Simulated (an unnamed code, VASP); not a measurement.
## TiO2: VASP beside the unnamed code

```
Ti O
1.0
     2.70603   -2.70666    0.00000
     2.70603    2.70666    0.00000
    -2.63353    0.00000    4.79664
Ti O
2 4
Direct
  0.13411 0.86589 0.25000
  0.86589 0.13411 0.75000
  0.33122 0.08876 0.66715
  0.66878 0.91124 0.33285
  0.91124 0.66878 0.83285
  0.08876 0.33122 0.16715
```

Alike in both runs: task single point; functional PBE; k mesh 6 × 6 × 6; occupations gaussian, width 0.02 eV; no spin polarisation.

|  | VASP | unnamed code |
| --- | --- | --- |
| version | VASP 6.6.1 | unnamed code |
| potentials or method | VASP PAW PBE potentials, release 64 (Ti_sv, O) | scalar-relativistic, plane waves, PAW |
| plane-wave cutoff (eV) | 520 | 420 |
| valence electrons in the cell | 48 | 48 |

|  | VASP | unnamed code | unnamed code less VASP |
| --- | --- | --- | --- |
| gap on the k mesh at the Fermi level (eV) | 2.05 | 2.07 | +0.024 |
| least direct gap on the mesh (eV) | 2.39 | 2.41 | +0.021 |
| pressure (GPa) | -1.0 | -1.7 | -0.64 |
| traceless stress, the component that is largest in VASP (GPa) | 0.42 | 0.38 | -0.041 |
| rms of the force components (eV/Å) | 0.054 | 0.063 | +0.0089 |

Atom by atom the forces differ by 0.012 eV/Å (rms over components). With one functional, cell and mesh, what is left measures potentials, basis and numerics.

How long it took:

- unnamed code: 3.3 s of wall time on 1 thread of an Intel Xeon 6975P-C (Granite Rapids), started by `dft run input.yaml --threads 1 --pin off --max-ram 2560MiB --backend cpu --events-out ev --progress --plain --runs-dir out`.

Each time is that of a single run on a host shared with other jobs, which can slow it. A run may also have computed things that aren't shown. The unnamed code was a development build.
